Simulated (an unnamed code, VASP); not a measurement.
B3I2: VASP beside the unnamed code

```
B I
1.0
     4.23062    0.00000    0.00000
     0.00000    4.23062    0.00000
     0.00000    0.00000    5.38939
B I
3 2
Direct
  0.00000 0.50000 0.41648
  0.50000 0.00000 0.41648
  0.50000 0.50000 0.39250
  0.00000 0.50000 0.85047
  0.50000 0.00000 0.85047
```

Alike in both runs: functional PBE; k mesh 10 × 10 × 8; occupations gaussian, width 0.1 eV; no spin polarisation.

The unnamed code relaxed the structure, and its values are those at the end. VASP's run is a single point on that final structure, the one shown.

|  | VASP | unnamed code |
| --- | --- | --- |
| version | VASP 6.6.1 | unnamed code |
| potentials or method | VASP PAW PBE potentials, release 64 (B, I) | scalar-relativistic, plane waves, PAW |
| plane-wave cutoff (eV) | 520 | 420 |
| valence electrons in the cell | 23 | 43 |

|  | VASP | unnamed code | unnamed code less VASP |
| --- | --- | --- | --- |
| gap on the k mesh at the Fermi level (eV) | none | none | - |
| pressure (GPa) | -0.1 | 0.0 | +0.05 |

A gap of «none» marks a metal or a gap that the smearing closes. VASP's potentials hold 23 valence electrons a cell and the unnamed code's 43, so a difference there can come from the potentials and not from the codes.

Neither program's run includes spin-orbit coupling.

Run times:

- unnamed code: 92 s of wall time on 1 thread of an Intel Xeon Platinum 8581C (Emerald Rapids), started by `dft run input.yaml --threads 1 --pin off --max-ram 2560MiB --backend cpu --events-out ev --progress --plain --runs-dir out`.

Each run was timed once on a host shared with other jobs, which can slow it. The unnamed code's time covers its whole relaxation, of 7 steps. The unnamed code was a development build.
